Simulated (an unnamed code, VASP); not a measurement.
Hf2ZrC3: VASP beside the unnamed code

```
CELL_PARAMETERS angstrom
-1.68367 2.38116 5.05102
1.68367 -2.38116 5.05102
1.68367 2.38116 -5.05102
ATOMIC_POSITIONS crystal
Zr 0.00000 0.00000 0.00000
Hf 0.66670 0.66670 0.00000
Hf 0.33330 0.33330 0.00000
C 0.83330 0.33330 0.50000
C 0.16670 0.66670 0.50000
C 0.50000 0.00000 0.50000
```

Alike in both runs: task relaxation of cell and atoms; functional PBE; k mesh 6 × 6 × 6; occupations gaussian, width 0.2 eV; no spin polarisation.

|  | VASP | unnamed code |
| --- | --- | --- |
| version | VASP 6.6.1 | unnamed code |
| potentials or method | VASP PAW PBE potentials, release 64 (Zr_sv, Hf_pv, C) | scalar-relativistic, plane waves, PAW |
| plane-wave cutoff (eV) | 600 | 420 |
| valence electrons in the cell | 44 | 76 |

```tsv
	VASP	unnamed code	unnamed code less VASP
gap on the k mesh at the Fermi level, each at its own relaxed structure (eV)	none	none	-
relaxed volume (Å³/atom)	12.70	12.74	+0.045
relaxed length of the cell vector where the two differ most in proportion (Å)	5.711	5.716	+0.0042
```

A gap of «none» marks a metal or a gap that the smearing closes. VASP's potentials hold 44 valence electrons a cell and the unnamed code's 76, so a difference there can come from the potentials and not from the codes.

The k mesh is coarse, so the values compare programs but aren't converged. Neither program's run includes spin-orbit coupling.

How long it took:

- unnamed code: 63 s of wall time on 1 thread of an Arm Neoverse V1, started by `dft run input.yaml --threads 1 --pin off --max-ram 2560MiB --backend cpu --events-out ev --progress --plain --runs-dir out`.

Each run was timed once on a shared host, so it is rough. The unnamed code's time covers its whole relaxation, of 5 steps. The unnamed code was a development build. These times show the scale of the cost.
